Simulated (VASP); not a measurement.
# Cs: relaxation of cell and atoms with PBE

Cs:

```xyz
1
Lattice="-2.4763 2.4763 2.4763 2.4763 -2.4763 2.4763 2.4763 2.4763 -2.4763" Properties=species:S:1:pos:R:3 pbc="T T T"
Cs    0.0000    0.0000    0.0000
```

```yaml
Program: VASP 6.6.1
Task: relaxation of cell and atoms
Functional: PBE
Potentials_or_basis: VASP PAW PBE potentials, release 64 (Cs_sv)
Cutoff: 600 eV
k_mesh: 11 × 11 × 11
Occupations: fermi-dirac, width 0.08 eV
Spin: no spin polarisation
Target_pressure: 3.3 GPa
Dipole_correction: no
Further_INCAR_settings: ALGO = Normal; EDIFF = 1e-06; IBRION = 2; EDIFFG = -0.005; NSW = 32; ISIF = 3
```

```json
{
 "Pressure after relaxing": "3.3 GPa",
 "Band gap on the k mesh": "zero (an odd number of electrons rules out a gap without spin polarisation)"
}
```

Final structure:
```
Cs
1.0
    -2.47628    2.47628    2.47628
     2.47628   -2.47628    2.47628
     2.47628    2.47628   -2.47628
Cs
1
Direct
  0.00000 0.00000 0.00000
```

Levels at points of the mesh, in eV from the Fermi level:
| k point | band 2 | band 3 | band 4 | band 5 | band 6 | band 7 |
| --- | --- | --- | --- | --- | --- | --- |
| (0.00, 0.00, 0.00) | -10.16 | -10.16 | -10.16 | -2.17 | 2.82 | 2.82 |

Run time: 7.8 s on 1 thread of Intel(R) Xeon(R) 6975P-C (Granite Rapids), with other jobs on the host, peak memory 0.21 GiB.

Caveat: the cell is relaxed towards a set pressure, so the run minimises the enthalpy, not the energy; spin-orbit coupling is left out, which moves the levels of the heavy elements.
